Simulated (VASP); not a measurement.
# Sn (I4_1/amd) in VASP: settings compared, part 2 of 2

VASP 6.6.1. The steps go on from the part before.

## (3) Relaxation of cell and atoms, RPBE+D3(BJ)

Contents of INCAR:

```
SYSTEM = Sn
ALGO = Normal
EDIFF = 1E-6
EDIFFG = -0.01
ENCUT = 600
GGA = RP
IBRION = 2
ISIF = 3
ISMEAR = -1
IVDW = 12
LASPH = .True.
LCHARG = .False.
LREAL = .False.
LWAVE = .False.
NELM = 80
NSW = 60
PREC = Accurate
SIGMA = 0.05
```

Contents of KPOINTS:

```
k-points
0
Gamma
  9 9 9
  0 0 0
```

Contents of POSCAR:

```
Sn
1.0
   -2.9401404553      2.9401404553      1.5993019889
    2.9401404553     -2.9401404553      1.5993019889
    2.9401404553      2.9401404553     -1.5993019889
Sn
2
Direct
    0.0000000000      0.0000000000      0.0000000000
    0.7500000000      0.2500000000      0.5000000000
```

Potentials or basis: VASP PAW PBE potentials, release 64 (Sn_d).

The run is started by

```bash
$ cat potpaw_PBE.64/Sn_d/POTCAR > POTCAR
$ mpirun -np 1 vasp_std > vasp.out
```

OUTCAR:

```text
SYSTEM = Sn
   EDIFF = 1E-6
   EDIFFG = -0.01
   ENCUT = 600
   GGA = RP
   IBRION = 2
   ISIF = 3
   ISMEAR = -1
   IVDW = 12
   LASPH = .True.
   LREAL = .False.
   NELM = 80
   NSW = 60
   PREC = Accurate
 IVDW          = 12

 ion  position               nearest neighbor table
   1  0.000  0.000  0.000-   2 3.05   2 3.05   2 3.05   2 3.05
   2  0.750  0.250  0.500-   1 3.05   1 3.05   1 3.05   1 3.05

  LATTYP: Found a body centered tetragonal cell.
 ALAT       =     5.8802809106
 C/A-ratio  =     0.5439542815

  Lattice vectors:

 A1 = (  -2.9401404553,   2.9401404553,   1.5993019889)
 A2 = (   2.9401404553,  -2.9401404553,   1.5993019889)
 A3 = (   2.9401404553,   2.9401404553,  -1.5993019889)

Analysis of symmetry for initial positions (statically):
=====================================================================
 Subroutine PRICEL returns:
 Original cell was already a primitive cell.

 Routine SETGRP: Setting up the symmetry group for a
 body centered tetragonal supercell.

 Subroutine GETGRP returns: Found 16 space group operations
 (whereof  8 operations were pure point group operations)
 out of a pool of 16 trial point group operations.

The static configuration has the point symmetry D_2d.
 The point group associated with its full space group is D_4h.

Analysis of symmetry for dynamics (positions and initial velocities):
=====================================================================
 Subroutine PRICEL returns:
 Original cell was already a primitive cell.

 Routine SETGRP: Setting up the symmetry group for a
 body centered tetragonal supercell.

 Subroutine GETGRP returns: Found 16 space group operations
 (whereof  8 operations were pure point group operations)
 out of a pool of 16 trial point group operations.

The dynamic configuration has the point symmetry D_2d.
 The point group associated with its full space group is D_4h.

 Subroutine INISYM returns: Found 16 space group operations
 (whereof  8 operations are pure point group operations),
 and found     1 'primitive' translations

----------------------------------------------------------------------------------------

                                     Primitive cell

  volume of cell :      55.3002

  direct lattice vectors                    reciprocal lattice vectors
    -2.940140455  2.940140455  1.599301989     0.000000000  0.170059903  0.312636390
     2.940140455 -2.940140455  1.599301989     0.170059903  0.000000000  0.312636390
     2.940140455  2.940140455 -1.599301989     0.170059903  0.170059903  0.000000000

  length of vectors
     4.454954393  4.454954393  4.454954393     0.355895888  0.355895888  0.240501021

  position of ions in fractional coordinates (direct lattice)
     0.000000000  0.000000000  0.000000000
     0.750000000  0.250000000  0.500000000

  ion indices of the primitive-cell ions
   primitive index   ion index
                 1           1
                 2           2

----------------------------------------------------------------------------------------

 KPOINTS: k-points

Automatic generation of k-mesh.
 Grid dimensions read from file:
 generate k-points for:    9    9    9

 Generating k-lattice:

  Cartesian coordinates                     Fractional coordinates (reciprocal lattice)
     0.000000000  0.018895545  0.034737377     0.111111111 -0.000000000  0.000000000
     0.018895545  0.000000000  0.034737377    -0.000000000  0.111111111  0.000000000
     0.018895545  0.018895545  0.000000000     0.000000000  0.000000000  0.111111111

  Length of vectors
     0.039543988  0.039543988  0.026722336

  Shift w.r.t. Gamma in fractional coordinates (k-lattice)
     0.000000000  0.000000000  0.000000000

 Subroutine IBZKPT returns following result:
 ===========================================

 Found     75 irreducible k-points:

 Following reciprocal coordinates:
            Coordinates               Weight
  0.000000  0.000000  0.000000      1.000000
  0.111111 -0.000000  0.000000      8.000000
  0.222222 -0.000000  0.000000      8.000000
  0.333333 -0.000000  0.000000      8.000000
  0.444444 -0.000000  0.000000      8.000000
  0.111111  0.111111  0.000000      8.000000
[... 16 lines left out ...]
 -0.333333  0.333333  0.000000      4.000000
  0.444444  0.444444 -0.000000      8.000000
 [... further k-points ...]
   k-points           NKPTS =     75   k-points in BZ     NKDIM =     75   number of bands    NBANDS=     18
   number of dos      NEDOS =    301   number of ions     NIONS =      2
   total plane-waves  NPLWV =  46656
   dimension x,y,z NGX =    36 NGY =   36 NGZ =   36
   dimension x,y,z NGXF=    72 NGYF=   72 NGZF=   72
   ions per type =               2
   NGX,Y,Z   is equivalent  to a cutoff of  13.43, 13.43, 13.43 a.u.
   NGXF,Y,Z  is equivalent  to a cutoff of  26.87, 26.87, 26.87 a.u.
 SYSTEM =  Sn
   PREC   = accura    normal or accurate (medium, high low for compatibility)
   ISTART =      0    job   : 0-new  1-cont  2-samecut
   ICHARG =      2    charge: 1-file 2-atom 10-const
   ISPIN  =      1    spin polarized calculation?
   LNONCOLLINEAR =      F non collinear calculations
   LSORBIT =      F    spin-orbit coupling
   LASPH  =      T    aspherical Exc in radial PAW
   ENCUT  =  600.0 eV  44.10 Ry    6.64 a.u.   8.90  8.90  8.90*2*pi/ulx,y,z
   NELM   =     80;   NELMIN=  2; NELMDL= -5     # of ELM steps
   EDIFF  = 0.1E-05   stopping-criterion for ELM
   LREAL  =      F    real-space projection
   EDIFFG = -.1E-01   stopping-criterion for IOM
   NSW    =     60    number of steps for IOM
   IBRION =      2    ionic relax: 0-MD 1-quasi-New 2-CG
   NFREE  =      1    steps in history (QN), initial steepest desc. (CG)
   ISIF   =      3    stress and relaxation
   ISYM   =      2    0-nonsym 1-usesym 2-fastsym
   POTIM  = 0.5000    time-step for ionic-motion
   TEBEG  =    0.0;   TEEND  =   0.0 temperature during run
   PSTRESS=    0.0 pullay stress
   NELECT =      28.0000    total number of electrons
   NUPDOWN=      -1.0000    fix difference up-down
   EMIN   =  10.00;   EMAX   =-10.00  energy-range for DOS
   EFERMI =   0.00;   METHOD = LEGACY
   ISMEAR =    -1;   SIGMA  =   0.05  broadening in eV -4-tet -1-fermi 0-gaus
   EFERMI_NEDOS =   21; number of points for ismear=-14 and -15
   IALGO  =     38    algorithm
   IMIX   =      4    mixing-type and parameters
     AMIX     =   0.40;   BMIX     =  1.00
     AMIX_MAG =   1.60;   BMIX_MAG =  1.00
  volume/ion in A,a.u.               =      27.65       186.59
  Fermi-wavevector in a.u.,A,eV,Ry     =   1.304824  2.465760 23.164816  1.702566
  Thomas-Fermi vector in A             =   2.435734
   LORBIT       =      0    0 simple, 1 ext, 2 COOP (PROOUT), +10 PAW based schemes
   GGA     = RP    functional components
   LHFCALC =     F    Hartree Fock is set to
   AEXX    =    0.0000 exact exchange contribution
   IVDW    =    12    specifies the selected vdW correction
   LEPSILON=     F    determine dielectric tensor
   LRPA    =     F    only Hartree local field effects (RPA)
 conjugate gradient relaxation of ions
 non-spin polarized calculation
  energy-cutoff  :      600.00
  volume of cell :       55.30
 maximum number of plane-waves:      1880
   NGX = 17   NGY = 17   NGZ = 17

--------------------------------------- Ionic step        1  -------------------------------------------

 number of electron      27.9999989 magnetization

 Free energy of the ion-electron system (eV)
  ---------------------------------------------------
  ext. energy  EPLUGINS =         0.00000000
  ---------------------------------------------------
  free energy    TOTEN  =        -6.84160494 eV

  energy without entropy =       -6.83404426  energy(sigma->0) =       -6.83782460

 E-fermi :   7.8806     XC(G=0): -10.1351

 val. band max:        7.8747913953   @ k =  -0.2222   0.4444   0.2222
 cond. band min:       7.8922419412   @ k =  -0.2222  -0.2222   0.1111
 fundamental gap:      0.0174505458
 Fermi energy:         7.8806391088

 k-point     1 :       0.0000    0.0000    0.0000
  band No.  band energies     occupation
      1     -13.8341      2.00000
      2     -13.7595      2.00000
      3     -13.7157      2.00000
      4     -13.7073      2.00000
      5     -13.5670      2.00000
      6     -13.5670      2.00000
[... 481 lines left out ...]
      5     -13.5936      2.00000
      6     -13.5870      2.00000
[... 10 lines left out ...]
     17      11.7155      0.00000
     18      12.5673      0.00000

 [... further k-points ...]

------------------------ aborting loop because EDIFF is reached ----------------------------------------

 Edisp (eV)   -3.91258

 E8    (eV) :    -2.6882
[... 311 lines left out ...]
--------------------------------------- Ionic step        9  -------------------------------------------

 number of electron      28.0000007 magnetization

 Free energy of the ion-electron system (eV)
  ---------------------------------------------------
  ext. energy  EPLUGINS =         0.00000000
  ---------------------------------------------------
  free energy    TOTEN  =        -5.99032772 eV

  energy without entropy =       -5.98574699  energy(sigma->0) =       -5.98803735

 E-fermi :  11.0940     XC(G=0): -11.2825

 val. band max:       11.0864331550   @ k =   0.3333   0.3333   0.0000
 cond. band min:      11.2295259452   @ k =   0.4444   0.3333   0.1111
 fundamental gap:      0.1430927901
 Fermi energy:        11.0939501807

 k-point     1 :       0.0000    0.0000    0.0000
  band No.  band energies     occupation
      1     -11.1139      2.00000
      2     -11.0030      2.00000
      3     -10.9261      2.00000
      4     -10.9182      2.00000
      5     -10.5819      2.00000
      6     -10.5819      2.00000
[... 481 lines left out ...]
      5     -10.6649      2.00000
      6     -10.6525      2.00000
[... 10 lines left out ...]
     17      15.7718      0.00000
     18      16.7547      0.00000

 [... further k-points ...]

------------------------ aborting loop because EDIFF is reached ----------------------------------------

 Edisp (eV)   -5.39277

 E8    (eV) :    -3.7496
[... 25 lines left out ...]
  FREE ENERGIE OF THE ION-ELECTRON SYSTEM (eV)
  ---------------------------------------------------
  free  energy   TOTEN  =       -11.3830969890 eV

  energy  without entropy=      -11.3785162600  energy(sigma->0) =      -11.38080662

 reached required accuracy - stopping structural energy minimisation
```

CONTCAR:

```text
Sn
   1.00000000000000
    -2.7392818731897814    2.7392818731897810    1.4593315842483270
     2.7392818731897814   -2.7392818731897810    1.4593315842483270
     2.7392818731897814    2.7392818731897810   -1.4593315842483270
  Sn
     2
Direct
     0.0000000000000000    0.0000000000000000    0.0000000000000000
     0.7500000000000000    0.2500000000000000    0.5000000000000000

  0.00000000E+00  0.00000000E+00  0.00000000E+00
  0.00000000E+00  0.00000000E+00  0.00000000E+00
```

Run time: 2.6 min. Hardware: 1 thread of Intel Xeon 6975P-C (Granite Rapids), shared host; peak memory 0.27 GiB.

What came out:

```
Free energy                           : -11.3831 eV
Relaxed volume                        : 21.90 Å³/atom
Relaxed cell                          : a = 4.140 Å, b = 4.140 Å, c = 4.140 Å, α = 97.14°, β = 97.14°, γ = 138.72°
Space group after relaxing (to 0.1 Å) : I4_1/amd (No. 141)
Energy gained by relaxing             : 314.5 meV/atom
Ionic steps                           : 9
Pressure after relaxing               : 0.1 GPa
Band gap on the k mesh                : zero (bands 14 and 15 overlap by 5.18 eV)
Dispersion energy per atom            : -2.696 eV
```

The path:
```csv
step,energy change (eV),largest force (eV/Å),pressure (GPa),volume (Å³)
1,0.0000,0.0000,-13.80,55.30
2,-0.3425,0.0000,18.99,38.35
3,-0.6264,0.0000,-0.37,43.94
4,-0.6266,0.0000,0.25,43.73
5,-0.6289,0.0000,0.20,43.73
6,-0.6289,0.0000,0.19,43.73
7,-0.6289,0.0000,0.19,43.73
8,-0.6289,0.0000,-0.19,43.88
9,-0.6289,0.0000,0.05,43.80
```

Final structure:
```xyz
2
Lattice="-2.7393 2.7393 1.4593 2.7393 -2.7393 1.4593 2.7393 2.7393 -1.4593" Properties=species:S:1:pos:R:3 pbc="T T T"
Sn    0.0000    0.0000    0.0000
Sn    0.0000    2.7393    0.7297
```

Caveat: the volume moved by over 15 % at a fixed basis, so the end points are rough; the dispersion term is far too large for a dense solid, which distorts pressure and volume; the PAW data sets were made with another functional, which shifts forces and pressure a little; spin-orbit coupling is left out, which moves the levels of the heavy elements.

## (4) Relaxation of cell and atoms, RPBE+D4

Contents of INCAR:

```
PREC = Accurate
ENCUT = 600
EDIFF = 1E-7
ISMEAR = -1
SIGMA = 0.05
LREAL = False
LASPH = True
NELM = 100
ALGO = Normal
ISIF = 3
LWAVE = False
LCHARG = False
GGA = RP
IVDW = 13
IBRION = 2
NSW = 60
EDIFFG = -0.01
```

Contents of KPOINTS:

```
Automatic mesh
0
Gamma
  9 9 9
```

POSCAR is that of step 3.

Potentials or basis: VASP PAW PBE potentials, release 64 (Sn_d).

The run is started by

```bash
$ cat potpaw_PBE.64/Sn_d/POTCAR > POTCAR
$ mpirun -np 1 vasp_std > vasp.out
```

OUTCAR:

```text
PREC = Accurate
   ENCUT = 600
   EDIFF = 1E-7
   ISMEAR = -1
   LREAL = False
   LASPH = True
   NELM = 100
   ISIF = 3
   GGA = RP
   IVDW = 13
   IBRION = 2
   NSW = 60
   EDIFFG = -0.01

 ion  position               nearest neighbor table
   1  0.000  0.000  0.000-   2 3.05   2 3.05   2 3.05   2 3.05
   2  0.750  0.250  0.500-   1 3.05   1 3.05   1 3.05   1 3.05

  LATTYP: Found a body centered tetragonal cell.
 ALAT       =     5.8802809106
 C/A-ratio  =     0.5439542815

  Lattice vectors:

 A1 = (  -2.9401404553,   2.9401404553,   1.5993019889)
 A2 = (   2.9401404553,  -2.9401404553,   1.5993019889)
 A3 = (   2.9401404553,   2.9401404553,  -1.5993019889)

Analysis of symmetry for initial positions (statically):
=====================================================================
 Subroutine PRICEL returns:
 Original cell was already a primitive cell.
[... 175 lines left out ...]

  DFT-D4 for vdW energy calculation

  Edisp (eV):   -1.50960
[... 111 lines left out ...]
--------------------------------------- Ionic step        4  -------------------------------------------

 number of electron      28.0000003 magnetization

 Free energy of the ion-electron system (eV)
  ---------------------------------------------------
  ext. energy  EPLUGINS =         0.00000000
  ---------------------------------------------------
  free energy    TOTEN  =        -6.80858782 eV

  energy without entropy =       -6.80080758  energy(sigma->0) =       -6.80469770

 E-fermi :   8.2184     XC(G=0): -10.2622

 val. band max:        8.1956614586   @ k =  -0.2222   0.4444   0.2222
 cond. band min:       8.2335636917   @ k =  -0.4444   0.4444   0.0000
 fundamental gap:      0.0379022331
 Fermi energy:         8.2184263970

 k-point     1 :       0.0000    0.0000    0.0000
  band No.  band energies     occupation
      1     -13.5411      2.00000
      2     -13.4634      2.00000
      3     -13.4153      2.00000
      4     -13.4084      2.00000
      5     -13.2507      2.00000
      6     -13.2507      2.00000
[... 481 lines left out ...]
      5     -13.2824      2.00000
      6     -13.2754      2.00000
[... 10 lines left out ...]
     17      12.1516      0.00000
     18      13.0164      0.00000

 [... further k-points ...]

------------------------ aborting loop because EDIFF is reached ----------------------------------------

  DFT-D4 for vdW energy calculation

  Edisp (eV):   -1.54927
[... 25 lines left out ...]
  FREE ENERGIE OF THE ION-ELECTRON SYSTEM (eV)
  ---------------------------------------------------
  free  energy   TOTEN  =        -8.3578590066 eV

  energy  without entropy=       -8.3500787685  energy(sigma->0) =       -8.35396889

 reached required accuracy - stopping structural energy minimisation
```

CONTCAR:

```text
Sn
   1.00000000000000
    -2.9175630571376652    2.9175630571376652    1.5811494884261648
     2.9175630571376652   -2.9175630571376652    1.5811494884261648
     2.9175630571376652    2.9175630571376652   -1.5811494884261648
  Sn
     2
Direct
     0.0000000000000000    0.0000000000000000    0.0000000000000000
     0.7500000000000000    0.2500000000000000    0.5000000000000000

  0.00000000E+00  0.00000000E+00  0.00000000E+00
  0.00000000E+00  0.00000000E+00  0.00000000E+00
```

It took 2 min on 1 thread of Intel Xeon 6975P-C (Granite Rapids), shared host; peak memory 0.25 GiB.

Results:

```yaml
Free_energy: -8.3579 eV
Relaxed_volume: 26.92 Å³/atom
Relaxed_cell: a = 4.419 Å, b = 4.419 Å, c = 4.419 Å, α = 97.36°, β = 97.36°, γ = 138.07°
Space_group_after_relaxing_to_0.1_Å: I4_1/amd (No. 141)
Energy_gained_by_relaxing: 3.3 meV/atom
Ionic_steps: 4
Pressure_after_relaxing: 0.0 GPa
Band_gap_on_the_k_mesh: zero (bands 14 and 15 overlap by 4.08 eV)
Dispersion_energy_per_atom: -0.775 eV
```

The path:
| step | energy change (eV) | largest force (eV/Å) | pressure (GPa) | volume (Å³) |
| --- | --- | --- | --- | --- |
| 1 | 0.0000 | 0.0000 | -1.40 | 55.30 |
| 2 | -0.0059 | 0.0000 | 0.49 | 53.38 |
| 3 | -0.0066 | 0.0000 | 0.01 | 53.84 |
| 4 | -0.0067 | 0.0000 | 0.00 | 53.84 |

Final structure:
```xyz
2
Lattice="-2.9176 2.9176 1.5811 2.9176 -2.9176 1.5811 2.9176 2.9176 -1.5811" Properties=species:S:1:pos:R:3 pbc="T T T"
Sn    0.0000    0.0000    0.0000
Sn    0.0000    2.9176    0.7906
```

Caveat: the PAW data sets were made with another functional, which shifts forces and pressure a little; spin-orbit coupling is left out, which moves the levels of the heavy elements.

## (5) Overview

| level | gap on the mesh (eV) | pressure (GPa) | relaxed volume (Å³/atom) |
| --- | --- | --- | --- |
| PBEsol+D4 | none | 0.1 | 26.19 |
| RPBE+D3(BJ) | none | 0.1 | 21.90 |
| RPBE+D4 | none | 0.0 | 26.92 |

Alike in all rows: task relaxation of cell and atoms; potentials or basis VASP PAW PBE potentials, release 64 (Sn_d); no spin polarisation; cell relaxed; k mesh 9 × 9 × 9; cutoff (eV) 600; smearing fermi-dirac 0.05 eV.

Caveats: the PAW data sets were made with another functional, which shifts forces and pressure a little; spin-orbit coupling is left out, which moves the levels of the heavy elements; the volume moved by over 15 % at a fixed basis, so the end points are rough (at least some runs); the dispersion term is far too large for a dense solid, which distorts pressure and volume (at least some runs).

Total energies depend on the potentials used, so only differences within one code and one set of settings carry meaning.

The gap in the log of VASP goes by the Fermi energy; the results here count the filled bands.